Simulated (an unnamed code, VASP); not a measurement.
**Ti: VASP beside the unnamed code**

Contents of POSCAR:

```
Ti
1.0
    3.2517897444      0.0000000000      0.0000000000
    0.0000000000      3.2517897444      0.0000000000
    0.0000000000      0.0000000000     24.7553692333
Ti
7
Direct
    0.5000000000      0.5000000000      0.3029645783
    0.0000000000      0.0000000000      0.3686430522
    0.5000000000      0.5000000000      0.4343215261
    0.0000000000      0.0000000000      0.5000000000
    0.5000000000      0.5000000000      0.5656784739
    0.0000000000      0.0000000000      0.6313569478
    0.5000000000      0.5000000000      0.6970354217
```

Contents of INCAR.step1:

```
SYSTEM = Ti
PREC = Accurate
ENCUT = 520
ISMEAR = 0
SIGMA = 0.1
LREAL = .False.
LASPH = .True.
NELM = 100
NBANDS = 51
GGA = PE
ALGO = Normal
EDIFF = 1E-4
LWAVE = .True.
LCHARG = .False.
```

Contents of INCAR.step2:

```
SYSTEM = Ti
PREC = Accurate
ENCUT = 520
EDIFF = 1E-6
ISMEAR = 0
SIGMA = 0.1
LREAL = .False.
LASPH = .True.
NELM = 100
ALGO = Normal
ISIF = 2
LWAVE = .False.
LCHARG = .False.
METAGGA = R2SCAN
LMIXTAU = .True.
NBANDS = 51
ISTART = 1
```

Contents of KPOINTS:

```
Automatic mesh
0
Gamma
  11 11 1
  0 0 0
```

Input for the unnamed code:

```yaml
crystal:
  lattice:
    - [3.2517897444, 0.0, 0.0]
    - [0.0, 3.2517897444, 0.0]
    - [0.0, 0.0, 24.7553692333]
  atoms:
    - { symbol: Ti, position: [0.5, 0.5, 0.3029645783] }
    - { symbol: Ti, position: [0.0, 0.0, 0.3686430522] }
    - { symbol: Ti, position: [0.5, 0.5, 0.4343215261] }
    - { symbol: Ti, position: [0.0, 0.0, 0.5] }
    - { symbol: Ti, position: [0.5, 0.5, 0.5656784739] }
    - { symbol: Ti, position: [0.0, 0.0, 0.6313569478] }
    - { symbol: Ti, position: [0.5, 0.5, 0.6970354217] }
basis:
  ecutwfc: 500
kpoints:
  mp_grid: { grid: [11, 11, 1] }
hamiltonian:
  xc: r2scan
scf:
  occupations: { method: gaussian, width: 0.1 }
output:
  forces: true
  stress: true
  eigenvalues: true
```

Alike in both runs: task single point; functional r2SCAN; k mesh 11 × 11 × 1; occupations gaussian, width 0.1 eV; no spin polarisation.

|  | VASP | unnamed code |
| --- | --- | --- |
| version | VASP 6.6.1 | unnamed code |
| potentials or method | VASP PAW PBE potentials, release 64 (Ti_sv) | scalar-relativistic, plane waves, PAW |
| plane-wave cutoff (eV) | 520 | 500 |
| valence electrons in the cell | 84 | 84 |

```tsv
	VASP	unnamed code	unnamed code less VASP
gap on the k mesh at the Fermi level (eV)	none	none	-
rms of the force components (eV/Å)	0.196	0.204	+0.0076
```

VASP's potentials were made for PBE, not for r2SCAN. Atom by atom the forces differ by 0.011 eV/Å (rms over components). A gap of «none» marks a metal or a gap that the smearing closes.

Cost of the runs:

- unnamed code: 13 s of wall time on 1 thread of an AMD EPYC 9R45 (Zen 5), started by `dft run input.yaml --threads 1 --pin off --max-ram 2560MiB --backend cpu --events-out ev --progress --plain --runs-dir out`.

Each run was timed once on a shared host, so it is rough. A run may also have computed things that aren't shown. The unnamed code was a development build. These times show the scale of the cost.
